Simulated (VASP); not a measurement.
## Mn: single point with PBE

Mn:

```
CELL_PARAMETERS angstrom
0.00000 1.75195 1.75195
1.75195 0.00000 1.75195
1.75195 1.75195 0.00000
ATOMIC_POSITIONS crystal
Mn 0.00000 0.00000 0.00000
```

| Item | Value |
| --- | --- |
| Program | VASP 6.6.1 |
| Task | single point |
| Functional | PBE |
| Potentials or basis | VASP PAW PBE potentials, release 64 (Mn_pv) |
| Cutoff | 500 eV |
| k mesh | 8 × 8 × 8 |
| Occupations | fermi-dirac, width 0.1 eV |
| Spin | no spin polarisation |
| Dipole correction | no |
| Further INCAR settings | ALGO = Normal; EDIFF = 1e-06; NBANDS = 12 |

| Quantity | Value |
| --- | --- |
| Pressure | -0.2 GPa |

Levels at points of the mesh, in eV from the Fermi level:
| k point | band 5 | band 6 | band 7 | band 8 | band 9 | band 10 |
| --- | --- | --- | --- | --- | --- | --- |
| (0.00, 0.00, 0.00) | -1.17 | -1.17 | -1.17 | 0.52 | 0.52 | 21.34 |
| (0.50, 0.00, 0.00) | -1.29 | -1.29 | 0.45 | 1.69 | 1.69 | 9.00 |
| (0.50, 0.50, 0.00) | -3.94 | 1.65 | 1.99 | 1.99 | 3.48 | 12.23 |

Wall time 7 s on 1 thread of Intel Xeon 8259CL (shared host), peak memory 0.12 GiB.

Caveat: the k points lie up to 0.39 Å⁻¹ apart; the run has no spin polarisation. Spin polarisation is off, so any magnetic state and its effect on volume and gap are missing.
